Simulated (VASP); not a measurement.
# Se (P6_3/mmc) in VASP: a series of runs

Se is run at these levels: PBE; tasks: single point.

Everything below comes from runs of VASP 6.6.1. Logs are shortened: lines on timing, memory, paths and dates and some standing lists are left out, and cuts for length are marked.

**1. The cell of the first run**

The structure is hexagonal, space group P6_3/mmc (No. 194). The conventional cell has a = 3.520 Å, b = 3.520 Å, c = 3.826 Å, α = 90.00°, β = 90.00°, γ = 120.00°. Within 3.9 Å of Se (site symmetry -6m2) lie 14 Se at 2.79 to 3.83 Å.

This isn't the form of Se at room conditions, which is trigonal, of chains.

**2. Single point, PBE (20.53 Å³/atom)**

INCAR reads:

```
PREC = Accurate
ENCUT = 520
EDIFF = 1E-7
ISMEAR = -1
SIGMA = 0.08
LREAL = F
LASPH = T
NELM = 80
ALGO = Normal
ISIF = 2
LWAVE = F
LCHARG = F
GGA = PE
NBANDS = 13
```

KPOINTS reads:

```
Automatic mesh
0
Gamma
  14 14 8
```

POSCAR reads:

```
Se
1.0
    3.5200158345      0.0000000000      0.0000000000
   -1.7600079173      3.0484231344      0.0000000000
    0.0000000000      0.0000000000      3.8260355059
Se
2
Direct
    0.3333333333      0.6666666667      0.2500000000
    0.6666666667      0.3333333333      0.7500000000
```

Potentials or basis: VASP PAW PBE potentials, release 64 (Se).

Started as:

```console
$ cat potpaw_PBE.64/Se/POTCAR > POTCAR
$ mpirun -np 1 vasp_std > vasp.out
```

OUTCAR:

```text
PREC = Accurate
   ENCUT = 520
   EDIFF = 1E-7
   ISMEAR = -1
   LREAL = F
   LASPH = T
   NELM = 80
   ISIF = 2
   GGA = PE

 ion  position               nearest neighbor table
   1  0.333  0.667  0.250-   2 2.79   2 2.79   2 2.79   2 2.79   2 2.79   2 2.79
   2  0.667  0.333  0.750-   1 2.79   1 2.79   1 2.79   1 2.79   1 2.79   1 2.79

  LATTYP: Found a hexagonal cell.
 ALAT       =     3.5200158345
 C/A-ratio  =     1.0869370156

  Lattice vectors:

 A1 = (   3.5200158345,   0.0000000000,   0.0000000000)
 A2 = (  -1.7600079173,   3.0484231344,   0.0000000000)
 A3 = (   0.0000000000,   0.0000000000,   3.8260355059)

Analysis of symmetry for initial positions (statically):
=====================================================================
 Subroutine PRICEL returns:
 Original cell was already a primitive cell.

 Routine SETGRP: Setting up the symmetry group for a
 hexagonal supercell.

 Subroutine GETGRP returns: Found 24 space group operations
 (whereof 12 operations were pure point group operations)
 out of a pool of 24 trial point group operations.

The static configuration has the point symmetry D_3d.
 The point group associated with its full space group is D_6h.

Analysis of symmetry for dynamics (positions and initial velocities):
=====================================================================
 Subroutine PRICEL returns:
 Original cell was already a primitive cell.

 Routine SETGRP: Setting up the symmetry group for a
 hexagonal supercell.

 Subroutine GETGRP returns: Found 24 space group operations
 (whereof 12 operations were pure point group operations)
 out of a pool of 24 trial point group operations.

The dynamic configuration has the point symmetry D_3d.
 The point group associated with its full space group is D_6h.

 Subroutine INISYM returns: Found 24 space group operations
 (whereof 12 operations are pure point group operations),
 and found     1 'primitive' translations

----------------------------------------------------------------------------------------

                                     Primitive cell

  volume of cell :      41.0553

  direct lattice vectors                    reciprocal lattice vectors
     3.520015835  0.000000000  0.000000000     0.284089631  0.164019225  0.000000000
    -1.760007917  3.048423134  0.000000000     0.000000000  0.328038450  0.000000000
     0.000000000  0.000000000  3.826035506     0.000000000  0.000000000  0.261367151

  length of vectors
     3.520015835  3.520015835  3.826035506     0.328038450  0.328038450  0.261367151

  position of ions in fractional coordinates (direct lattice)
     0.333333333  0.666666667  0.250000000
     0.666666667  0.333333333  0.750000000

  ion indices of the primitive-cell ions
   primitive index   ion index
                 1           1
                 2           2

----------------------------------------------------------------------------------------

 KPOINTS: Automatic mesh

Automatic generation of k-mesh.
 Grid dimensions read from file:
 generate k-points for:   14   14    8

 Generating k-lattice:

  Cartesian coordinates                     Fractional coordinates (reciprocal lattice)
     0.020292117  0.011715659  0.000000000     0.071428571  0.000000000  0.000000000
     0.000000000  0.023431318  0.000000000     0.000000000  0.071428571  0.000000000
     0.000000000  0.000000000  0.032670894     0.000000000  0.000000000  0.125000000

  Length of vectors
     0.023431318  0.023431318  0.032670894

  Shift w.r.t. Gamma in fractional coordinates (k-lattice)
     0.000000000  0.000000000  0.000000000

 Subroutine IBZKPT returns following result:
 ===========================================

 Found    120 irreducible k-points:

 Following reciprocal coordinates:
            Coordinates               Weight
  0.000000  0.000000  0.000000      1.000000
  0.071429  0.000000  0.000000      6.000000
  0.142857  0.000000  0.000000      6.000000
  0.214286 -0.000000  0.000000      6.000000
  0.285714  0.000000  0.000000      6.000000
  0.357143  0.000000  0.000000      6.000000
[... 16 lines left out ...]
  0.285714  0.285714  0.000000      6.000000
  0.357143  0.285714  0.000000      6.000000
 [... further k-points ...]
   k-points           NKPTS =    120   k-points in BZ     NKDIM =    120   number of bands    NBANDS=     13
   number of dos      NEDOS =    301   number of ions     NIONS =      2
   total plane-waves  NPLWV =  21952
   dimension x,y,z NGX =    28 NGY =   28 NGZ =   28
   dimension x,y,z NGXF=    56 NGYF=   56 NGZF=   56
   ions per type =               2
   NGX,Y,Z   is equivalent  to a cutoff of  13.22, 13.22, 12.17 a.u.
   NGXF,Y,Z  is equivalent  to a cutoff of  26.45, 26.45, 24.33 a.u.
 SYSTEM =  unknown system
   PREC   = accura    normal or accurate (medium, high low for compatibility)
   ISTART =      0    job   : 0-new  1-cont  2-samecut
   ICHARG =      2    charge: 1-file 2-atom 10-const
   ISPIN  =      1    spin polarized calculation?
   LNONCOLLINEAR =      F non collinear calculations
   LSORBIT =      F    spin-orbit coupling
   LASPH  =      T    aspherical Exc in radial PAW
   ENCUT  =  520.0 eV  38.22 Ry    6.18 a.u.   6.54  6.54  7.11*2*pi/ulx,y,z
   NELM   =     80;   NELMIN=  2; NELMDL= -5     # of ELM steps
   EDIFF  = 0.1E-06   stopping-criterion for ELM
   LREAL  =      F    real-space projection
   EDIFFG = 0.1E-05   stopping-criterion for IOM
   NSW    =      0    number of steps for IOM
   IBRION =     -1    ionic relax: 0-MD 1-quasi-New 2-CG
   NFREE  =      0    steps in history (QN), initial steepest desc. (CG)
   ISIF   =      2    stress and relaxation
   ISYM   =      2    0-nonsym 1-usesym 2-fastsym
   POTIM  = 0.5000    time-step for ionic-motion
   TEBEG  =    0.0;   TEEND  =   0.0 temperature during run
   PSTRESS=    0.0 pullay stress
   NELECT =      12.0000    total number of electrons
   NUPDOWN=      -1.0000    fix difference up-down
   EMIN   =  10.00;   EMAX   =-10.00  energy-range for DOS
   EFERMI =   0.00;   METHOD = LEGACY
   ISMEAR =    -1;   SIGMA  =   0.08  broadening in eV -4-tet -1-fermi 0-gaus
   EFERMI_NEDOS =   21; number of points for ismear=-14 and -15
   IALGO  =     38    algorithm
   IMIX   =      4    mixing-type and parameters
     AMIX     =   0.40;   BMIX     =  1.00
     AMIX_MAG =   1.60;   BMIX_MAG =  1.00
  volume/ion in A,a.u.               =      20.53       138.53
  Fermi-wavevector in a.u.,A,eV,Ry     =   1.086456  2.053105 16.060146  1.180387
  Thomas-Fermi vector in A             =   2.222594
   LORBIT       =      0    0 simple, 1 ext, 2 COOP (PROOUT), +10 PAW based schemes
   GGA     = PE    functional components
   LHFCALC =     F    Hartree Fock is set to
   AEXX    =    0.0000 exact exchange contribution
   IVDW    =     0    specifies the selected vdW correction
   LEPSILON=     F    determine dielectric tensor
   LRPA    =     F    only Hartree local field effects (RPA)
 non-spin polarized calculation
  energy-cutoff  :      520.00
  volume of cell :       41.06
 maximum number of plane-waves:      1143
 NGX is ok and might be reduce to    28

 number of electron      12.0000001 magnetization

 Free energy of the ion-electron system (eV)
  ---------------------------------------------------
  ext. energy  EPLUGINS =         0.00000000
  ---------------------------------------------------
  free energy    TOTEN  =        -6.23937297 eV

  energy without entropy =       -6.21815259  energy(sigma->0) =       -6.22876278

 E-fermi :   5.6473     XC(G=0): -10.4251

 val. band max:        5.6332478777   @ k =   0.2143  -0.0000   0.0000
 cond. band min:       5.6855095970   @ k =   0.2857   0.1429   0.2500
 fundamental gap:      0.0522617193
 Fermi energy:         5.6472924310

 k-point     1 :       0.0000    0.0000    0.0000
  band No.  band energies     occupation
      1     -10.9617      2.00000
      2      -4.4990      2.00000
      3       0.1711      2.00000
      4       3.4831      2.00000
      5       3.4831      2.00000
      6       6.6858      0.00000
      7       6.6858      0.00000
      8       9.5253      0.00000
      9       9.7142      0.00000
     10      13.2841      0.00000
     11      15.8129      0.00000
     12      15.8129      0.00000
     13      17.5442      0.00000

 k-point     2 :       0.0714    0.0000    0.0000
  band No.  band energies     occupation
      1     -10.8981      2.00000
      2      -4.5536      2.00000
      3       0.2386      2.00000
      4       3.2309      2.00000
      5       3.3373      2.00000
      6       6.5274      0.00003
      7       6.8368      0.00000
      8       9.2954      0.00000
      9      10.0080      0.00000
     10      13.5299      0.00000
     11      15.5350      0.00000
     12      15.8263      0.00000
     13      17.3367      0.00000

 k-point     3 :       0.1429    0.0000    0.0000
  band No.  band energies     occupation
      1     -10.7095      2.00000
      2      -4.7287      2.00000
      3       0.4392      2.00000
      4       2.6572      2.00000
      5       2.9906      2.00000
      6       6.1208      0.00536
      7       7.1842      0.00000
      8       8.6811      0.00000
      9      10.7259      0.00000
     10      13.5522      0.00000
     11      15.7815      0.00000
     12      15.9502      0.00000
     13      16.8722      0.00000
[... 305 lines left out ...]
 k-point    23 :       0.2857    0.2857    0.0000
  band No.  band energies     occupation
      1      -8.3822      2.00000
      2      -7.1773      2.00000
      3      -0.5125      2.00000
      4       2.9764      2.00000
      5       3.2376      2.00000
      6       4.4348      2.00000
      7       4.5168      2.00000
      8       6.9230      0.00000
      9      12.3999      0.00000
     10      13.0166      0.00000
     11      13.6965      0.00000
     12      16.7545      0.00000
     13      21.1794      0.00000

 k-point    24 :       0.3571    0.2857    0.0000
  band No.  band energies     occupation
      1      -8.0313      2.00000
      2      -7.5246      2.00000
      3      -0.6626      2.00000
      4       3.3800      2.00000
      5       3.5921      2.00000
      6       4.0009      2.00000
      7       4.1827      2.00000
      8       6.8407      0.00000
      9      12.2309      0.00000
     10      13.1453      0.00000
     11      14.8422      0.00000
     12      15.2705      0.00000
     13      21.5253      0.00000

 [... further k-points ...]
[... 5 lines left out ...]
  --------------------------------------------------------------------------------------
  -------------------------------------------------------------------------------------
  Total        1.4219870      1.4219870      1.4294904     -0.0000000      0.0000000      0.0000000
  in kB       55.4928899     55.4928899     55.7857111     -0.0000000      0.0000000      0.0000000
  external PRESSURE =      55.5904970 kB  Pullay stress =       0.0000000 kB

 VOLUME and BASIS-vectors are now :
 -----------------------------------------------------------------------------
  energy-cutoff  :      520.00
  volume of cell :       41.06
      direct lattice vectors                 reciprocal lattice vectors
     3.520015835  0.000000000  0.000000000     0.284089631  0.164019225  0.000000000
    -1.760007917  3.048423134  0.000000000     0.000000000  0.328038450  0.000000000
     0.000000000  0.000000000  3.826035506     0.000000000  0.000000000  0.261367151

 POSITION                                       TOTAL-FORCE (eV/Angst)
 -----------------------------------------------------------------------------------
     -0.00000      2.03228      0.95651         0.000000      0.000000      0.000000
      1.76001      1.01614      2.86953        -0.000000     -0.000000      0.000000
 -----------------------------------------------------------------------------------
    total drift:                               -0.000000      0.000000     -0.000000

  FREE ENERGIE OF THE ION-ELECTRON SYSTEM (eV)
  ---------------------------------------------------
  free  energy   TOTEN  =        -6.2393729702 eV

  energy  without entropy=       -6.2181525939  energy(sigma->0) =       -6.22876278
```

It took 57 s on 1 thread of Intel Xeon Platinum 8488C (Sapphire Rapids), shared host; peak memory 0.18 GiB.

Results:

```yaml
Free_energy: -6.2394 eV
Pressure: 5.6 GPa
Band_gap_on_the_k_mesh: zero (bands 6 and 7 overlap by 2.50 eV)
```

Caveat: the cell stands under pressure.

**3. Single point, PBE (20.53 Å³/atom)**

INCAR reads:

```
SYSTEM = Se
PREC     = Accurate       ! precision mode
ENCUT    = 520            ! plane-wave cutoff, eV
EDIFF    = 1E-6           ! SCF threshold, eV
ISMEAR   = -1             ! smearing method
SIGMA    = 0.08           ! smearing width, eV
LREAL    = .False.        ! projectors in reciprocal space
LASPH    = .True.         ! aspherical terms in the spheres
NELM     = 60             ! most SCF steps
ALGO     = Normal         ! electronic algorithm
ISIF     = 2              ! what is computed and relaxed
LWAVE    = .False.        ! write WAVECAR
LCHARG   = .False.        ! write CHGCAR
GGA      = PE             ! functional
NBANDS   = 13             ! bands
```

KPOINTS reads:

```
regular mesh
0
Gamma
  14 14 8
  0 0 0
```

POSCAR is that of step 2.

Potentials or basis: VASP PAW PBE potentials, release 64 (Se).

Started as:

```console
$ cat potpaw_PBE.64/Se/POTCAR > POTCAR
$ mpirun -np 1 vasp_std > vasp.out
```

It took 43 s on 1 thread of Intel Xeon Platinum 8488C (Sapphire Rapids), shared host; peak memory 0.18 GiB.

It converged, with:

* Free energy: -6.2394 eV
* Pressure: 5.6 GPa
* Band gap on the k mesh: zero (bands 6 and 7 overlap by 2.50 eV)

Levels at points of the mesh, in eV from the Fermi level:
| k point | band 4 | band 5 | band 6 | band 7 | band 8 | band 9 |
| --- | --- | --- | --- | --- | --- | --- |
| (0.00, 0.00, 0.00) | -2.16 | -2.16 | 1.04 | 1.04 | 3.88 | 4.07 |
| (0.50, 0.00, 0.00) | -3.95 | -3.14 | -1.06 | -0.81 | 2.46 | 3.84 |
| (0.00, 0.00, 0.50) | -0.76 | -0.48 | -0.48 | -0.48 | -0.48 | 8.28 |
| (0.50, 0.00, 0.50) | -6.75 | -1.69 | -1.69 | 1.19 | 1.19 | 8.93 |

Caveat: the cell stands under pressure.

The gap in the log of VASP goes by the Fermi energy; the results here count the filled bands.